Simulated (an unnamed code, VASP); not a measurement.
## Al: VASP beside the unnamed code

```
CELL_PARAMETERS angstrom
3.57720 0.00000 0.00000
-1.78860 3.09795 0.00000
0.00000 0.00000 6.36358
ATOMIC_POSITIONS crystal
Al 0.33333 0.66667 0.21131
Al 0.33333 0.66667 0.78869
Al 0.66667 0.33333 0.78869
Al 0.66667 0.33333 0.21131
```

Alike in both runs: task relaxation of cell and atoms; functional PBE; k mesh 6 × 6 × 4; occupations gaussian, width 0.1 eV; no spin polarisation.

|  | VASP | unnamed code |
| --- | --- | --- |
| version | VASP 6.6.1 | unnamed code |
| potentials or method | VASP PAW PBE potentials, release 64 (Al), cutoff 600 eV | scalar-relativistic, plane waves, PAW |
| valence electrons in the cell | 12 | 12 |

|  | VASP | unnamed code | unnamed code less VASP |
| --- | --- | --- | --- |
| gap on the k mesh at the Fermi level, each at its own relaxed structure (eV) | none | none | - |
| relaxed volume (Å³/atom) | 24.67 | 24.67 | -0.005 |
| relaxed cell length with the largest relative difference (Å) | 5.500 | 5.505 | +0.0052 |

A gap of «none» marks a metal or a gap that the smearing closes.

Noted on VASP's run: the volume moved by over 15 %.

Cost of the runs:

|  | VASP | unnamed code |
| --- | --- | --- |
| wall time | not given | 12 s |
| run on | 1 core | 1 thread |
| processor | Intel Xeon Platinum 8488C (Sapphire Rapids) | Intel Xeon Platinum 8488C (Sapphire Rapids) |
| launch command | `mpirun -np 1 vasp_std > vasp.out` | `dft run input.yaml --threads 1 --pin off --max-ram 2048MiB --backend cpu --events-out ev --progress --plain --runs-dir out` |

Each time is that of a single run on a host shared with other jobs, which can slow it. The unnamed code's time covers its whole relaxation, of 13 steps. The unnamed code was a development build.
